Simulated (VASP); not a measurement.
# SiN (R3m) in VASP: single point with PBE

Aim: the single point of SiN with PBE.

Everything below comes from runs of VASP 6.6.1. Logs are shortened: lines on timing, memory, paths and dates and some standing lists are left out, and cuts for length are marked.

## Step 1: The cell of the first run

It takes space group R3m (No. 160, trigonal). The conventional cell has a = 2.893 Å, b = 2.893 Å, c = 10.179 Å, α = 90.00°, β = 90.00°, γ = 120.00°. Si (site symmetry 3m) has 3 N at 1.79 Å within 2.4 Å. N (site symmetry 3m) has 3 Si at 1.79 Å within 2.4 Å.

## Step 2: Single point, PBE

Input file INCAR:

```
SYSTEM = SiN
  ALGO = Normal
  EDIFF = 1E-6
  ENCUT = 600
  GGA = PE
  GGA_COMPAT = .FALSE.
  ISIF = 2
  ISMEAR = 0
  LASPH = .TRUE.
  LCHARG = .FALSE.
  LREAL = .FALSE.
  LWAVE = .FALSE.
  NBANDS = 12
  NELM = 120
  PREC = Accurate
  SIGMA = 0.2
```

Input file KPOINTS:

```
k-points
0
G
  7 7 7
  0 0 0
```

Input file POSCAR:

```
SiN
1.0
    1.4465778821      0.8351821297      3.3928456097
   -1.4465778821      0.8351821297      3.3928456097
    0.0000000000     -1.6703642593      3.3928456097
Si N
1 1
Direct
    0.4040545639      0.4040545639      0.4040545639
    0.0070614161      0.0070614161      0.0070614161
```

Potentials or basis: VASP PAW PBE potentials, release 64 (Si, N).

Run with:

```bash
cat potpaw_PBE.64/Si/POTCAR potpaw_PBE.64/N/POTCAR > POTCAR
mpirun -np 1 vasp_std > vasp.out
```

OUTCAR:

```text
SYSTEM = SiN
   EDIFF = 1E-6
   ENCUT = 600
   GGA = PE
   ISIF = 2
   ISMEAR = 0
   LASPH = .TRUE.
   LREAL = .FALSE.
   NELM = 120
   PREC = Accurate

 ion  position               nearest neighbor table
   1  0.404  0.404  0.404-   2 1.79   2 1.79   2 1.79
   2  0.007  0.007  0.007-   1 1.79   1 1.79   1 1.79

  LATTYP: Found a trigonal (rhomboedric) cell.
 ALAT       =     3.7817347990
 COS(alpha) =     0.7073614765

  Lattice vectors:

 A1 = (   1.4465778821,   0.8351821297,   3.3928456097)
 A2 = (  -1.4465778821,   0.8351821297,   3.3928456097)
 A3 = (   0.0000000000,  -1.6703642593,   3.3928456097)

Analysis of symmetry for initial positions (statically):
=====================================================================
 Subroutine PRICEL returns:
 Original cell was already a primitive cell.

 Routine SETGRP: Setting up the symmetry group for a
 trigonal (rhombohedral) supercell.

 Subroutine GETGRP returns: Found  6 space group operations
 (whereof  6 operations were pure point group operations)
 out of a pool of 12 trial point group operations.

The static configuration has the point symmetry C_3v.

Analysis of symmetry for dynamics (positions and initial velocities):
=====================================================================
 Subroutine PRICEL returns:
 Original cell was already a primitive cell.

 Routine SETGRP: Setting up the symmetry group for a
 trigonal (rhombohedral) supercell.

 Subroutine GETGRP returns: Found  6 space group operations
 (whereof  6 operations were pure point group operations)
 out of a pool of 12 trial point group operations.

The dynamic configuration has the point symmetry C_3v.

 Subroutine INISYM returns: Found  6 space group operations
 (whereof  6 operations are pure point group operations),
 and found     1 'primitive' translations

----------------------------------------------------------------------------------------

                                     Primitive cell

  volume of cell :      24.5945

  direct lattice vectors                    reciprocal lattice vectors
     1.446577882  0.835182130  3.392845610     0.345643333  0.199557271  0.098245948
    -1.446577882  0.835182130  3.392845610    -0.345643333  0.199557271  0.098245948
     0.000000000 -1.670364259  3.392845610     0.000000000 -0.399114542  0.098245948

  length of vectors
     3.781734799  3.781734799  3.781734799     0.411028812  0.411028812  0.411028812

  position of ions in fractional coordinates (direct lattice)
     0.404054564  0.404054564  0.404054564
     0.007061416  0.007061416  0.007061416

  ion indices of the primitive-cell ions
   primitive index   ion index
                 1           1
                 2           2

----------------------------------------------------------------------------------------

 KPOINTS: k-points

Automatic generation of k-mesh.
 Grid dimensions read from file:
 generate k-points for:    7    7    7

 Generating k-lattice:

  Cartesian coordinates                     Fractional coordinates (reciprocal lattice)
     0.049377619  0.028508182  0.014035135     0.142857143 -0.000000000  0.000000000
    -0.049377619  0.028508182  0.014035135    -0.000000000  0.142857143  0.000000000
     0.000000000 -0.057016363  0.014035135     0.000000000  0.000000000  0.142857143

  Length of vectors
     0.058718402  0.058718402  0.058718402

  Shift w.r.t. Gamma in fractional coordinates (k-lattice)
     0.000000000  0.000000000  0.000000000

 Subroutine IBZKPT returns following result:
 ===========================================

 Found     44 irreducible k-points:

 Following reciprocal coordinates:
            Coordinates               Weight
  0.000000  0.000000  0.000000      1.000000
  0.142857 -0.000000 -0.000000      6.000000
  0.285714 -0.000000 -0.000000      6.000000
  0.428571  0.000000 -0.000000      6.000000
  0.142857  0.142857 -0.000000      6.000000
  0.285714  0.142857 -0.000000     12.000000
[... 16 lines left out ...]
  0.285714  0.285714  0.142857      6.000000
  0.428571  0.285714  0.142857     12.000000
 [... further k-points ...]
   k-points           NKPTS =     44   k-points in BZ     NKDIM =     44   number of bands    NBANDS=     12
   number of dos      NEDOS =    301   number of ions     NIONS =      2
   total plane-waves  NPLWV =  27000
   dimension x,y,z NGX =    30 NGY =   30 NGZ =   30
   dimension x,y,z NGXF=    60 NGYF=   60 NGZF=   60
   ions per type =               1   1
   NGX,Y,Z   is equivalent  to a cutoff of  13.19, 13.19, 13.19 a.u.
   NGXF,Y,Z  is equivalent  to a cutoff of  26.38, 26.38, 26.38 a.u.
 SYSTEM =  SiN
   PREC   = accura    normal or accurate (medium, high low for compatibility)
   ISTART =      0    job   : 0-new  1-cont  2-samecut
   ICHARG =      2    charge: 1-file 2-atom 10-const
   ISPIN  =      1    spin polarized calculation?
   LNONCOLLINEAR =      F non collinear calculations
   LSORBIT =      F    spin-orbit coupling
   LASPH  =      T    aspherical Exc in radial PAW
   ENCUT  =  600.0 eV  44.10 Ry    6.64 a.u.   7.55  7.55  7.55*2*pi/ulx,y,z
   NELM   =    120;   NELMIN=  2; NELMDL= -5     # of ELM steps
   EDIFF  = 0.1E-05   stopping-criterion for ELM
   LREAL  =      F    real-space projection
   EDIFFG = 0.1E-04   stopping-criterion for IOM
   NSW    =      0    number of steps for IOM
   IBRION =     -1    ionic relax: 0-MD 1-quasi-New 2-CG
   NFREE  =      0    steps in history (QN), initial steepest desc. (CG)
   ISIF   =      2    stress and relaxation
   ISYM   =      2    0-nonsym 1-usesym 2-fastsym
   POTIM  = 0.5000    time-step for ionic-motion
   TEBEG  =    0.0;   TEEND  =   0.0 temperature during run
   PSTRESS=    0.0 pullay stress
   NELECT =       9.0000    total number of electrons
   NUPDOWN=      -1.0000    fix difference up-down
   EMIN   =  10.00;   EMAX   =-10.00  energy-range for DOS
   EFERMI =   0.00;   METHOD = LEGACY
   ISMEAR =     0;   SIGMA  =   0.20  broadening in eV -4-tet -1-fermi 0-gaus
   EFERMI_NEDOS =   21; number of points for ismear=-14 and -15
   IALGO  =     38    algorithm
   IMIX   =      4    mixing-type and parameters
     AMIX     =   0.40;   BMIX     =  1.00
     AMIX_MAG =   1.60;   BMIX_MAG =  1.00
  volume/ion in A,a.u.               =      12.30        82.99
  Fermi-wavevector in a.u.,A,eV,Ry     =   1.170962  2.212798 18.655662  1.371153
  Thomas-Fermi vector in A             =   2.307413
   LORBIT       =      0    0 simple, 1 ext, 2 COOP (PROOUT), +10 PAW based schemes
   GGA     = PE    functional components
   LHFCALC =     F    Hartree Fock is set to
   AEXX    =    0.0000 exact exchange contribution
   IVDW    =     0    specifies the selected vdW correction
   LEPSILON=     F    determine dielectric tensor
   LRPA    =     F    only Hartree local field effects (RPA)
 non-spin polarized calculation
 Gauss-broadening in eV      SIGMA  =   0.20
  energy-cutoff  :      600.00
  volume of cell :       24.59
 maximum number of plane-waves:       834
 NGX is ok and might be reduce to    30
   NGX = 15   NGY = 15   NGZ = 15

 number of electron       9.0000000 magnetization

 Free energy of the ion-electron system (eV)
  ---------------------------------------------------
  ext. energy  EPLUGINS =         0.00000000
  ---------------------------------------------------
  free energy    TOTEN  =       -13.78093022 eV

  energy without entropy =      -13.75877687  energy(sigma->0) =      -13.76985355

 E-fermi :   7.5329     XC(G=0): -10.5387

 val. band max:        7.5275888496   @ k =   0.2857   0.2857   0.1429
 cond. band min:       7.5858411233   @ k =  -0.1429   0.4286   0.1429
 fundamental gap:      0.0582522737
 Fermi energy:         7.5328764102

 k-point     1 :       0.0000    0.0000    0.0000
  band No.  band energies     occupation
      1     -11.8000      2.00000
      2       1.9326      2.00000
      3       3.2953      2.00000
      4       3.2953      2.00000
      5       4.7766      2.00000
      6      12.6733      0.00000
      7      15.0082      0.00000
      8      15.0082      0.00000
      9      17.8913      0.00000
     10      20.9604      0.00000
     11      20.9604      0.00000
     12      23.4205      0.00000

 k-point     2 :       0.1429   -0.0000   -0.0000
  band No.  band energies     occupation
      1     -11.4690      2.00000
      2       1.5018      2.00000
      3       2.2997      2.00000
      4       3.0059      2.00000
      5       5.6591      2.00000
      6      13.0728      0.00000
      7      14.1467      0.00000
      8      15.6168      0.00000
      9      16.8196      0.00000
     10      19.7014      0.00000
     11      19.9880      0.00000
     12      24.0825      0.00000

 k-point     3 :       0.2857   -0.0000   -0.0000
  band No.  band energies     occupation
      1     -10.5704      2.00000
      2      -0.9094      2.00000
      3       2.4404      2.00000
      4       2.6350      2.00000
      5       6.9172      1.99999
      6      10.9730      0.00000
      7      14.5456      0.00000
      8      15.9055      0.00000
      9      15.9747      0.00000
     10      18.9161      0.00000
     11      20.6450      0.00000
     12      24.5040      0.00000
[... 286 lines left out ...]
 k-point    23 :       0.2857    0.2857    0.1429
  band No.  band energies     occupation
      1     -11.3108      2.00000
      2       0.2232      2.00000
      3       1.9873      2.00000
      4       2.9274      2.00000
      5       7.5276      1.02982
      6      12.5422      0.00000
      7      13.9299      0.00000
      8      15.4758      0.00000
      9      17.7278      0.00000
     10      20.3913      0.00000
     11      21.8241      0.00000
     12      23.7705      0.00000

 k-point    24 :       0.4286    0.2857    0.1429
  band No.  band energies     occupation
      1     -10.6718      2.00000
      2      -0.1715      2.00000
      3       1.0000      2.00000
      4       2.1568      2.00000
      5       8.1668      0.00001
      6      12.3166      0.00000
      7      13.4249      0.00000
      8      15.8856      0.00000
      9      17.7169      0.00000
     10      19.8396      0.00000
     11      21.7409      0.00000
     12      24.8247      0.00000

 [... further k-points ...]
[... 5 lines left out ...]
  --------------------------------------------------------------------------------------
  -------------------------------------------------------------------------------------
  Total        0.0231146      0.0231146     -0.0142710      0.0000000     -0.0000000      0.0000000
  in kB        1.5057720      1.5057720     -0.9296659      0.0000000     -0.0000000      0.0000000
  external PRESSURE =       0.6939594 kB  Pullay stress =       0.0000000 kB

 VOLUME and BASIS-vectors are now :
 -----------------------------------------------------------------------------
  energy-cutoff  :      600.00
  volume of cell :       24.59
      direct lattice vectors                 reciprocal lattice vectors
     1.446577882  0.835182130  3.392845610     0.345643333  0.199557271  0.098245948
    -1.446577882  0.835182130  3.392845610    -0.345643333  0.199557271  0.098245948
     0.000000000 -1.670364259  3.392845610     0.000000000 -0.399114542  0.098245948

 POSITION                                       TOTAL-FORCE (eV/Angst)
 -----------------------------------------------------------------------------------
      0.00000      0.00000      4.11268         0.000000     -0.000000     -0.045473
      0.00000      0.00000      0.07187         0.000000      0.000000      0.045473
 -----------------------------------------------------------------------------------
    total drift:                                0.000000     -0.000000      0.000005

  FREE ENERGIE OF THE ION-ELECTRON SYSTEM (eV)
  ---------------------------------------------------
  free  energy   TOTEN  =       -13.7809302237 eV

  energy  without entropy=      -13.7587768725  energy(sigma->0) =      -13.76985355
```

Wall time 30 s (1 thread of AMD EPYC 7R13, shared host); peak memory 0.14 GiB.

What came out:

| Item | Value |
| --- | --- |
| Free energy | -13.7809 eV |
| Pressure | 0.1 GPa |
| Largest force | 0.045 eV/Å |

Forces in eV/Å, atoms in the order of the input:
```
Si   0.000  0.000 -0.045
N    0.000  0.000  0.045
```

Caveat: the k points lie up to 0.37 Å⁻¹ apart.
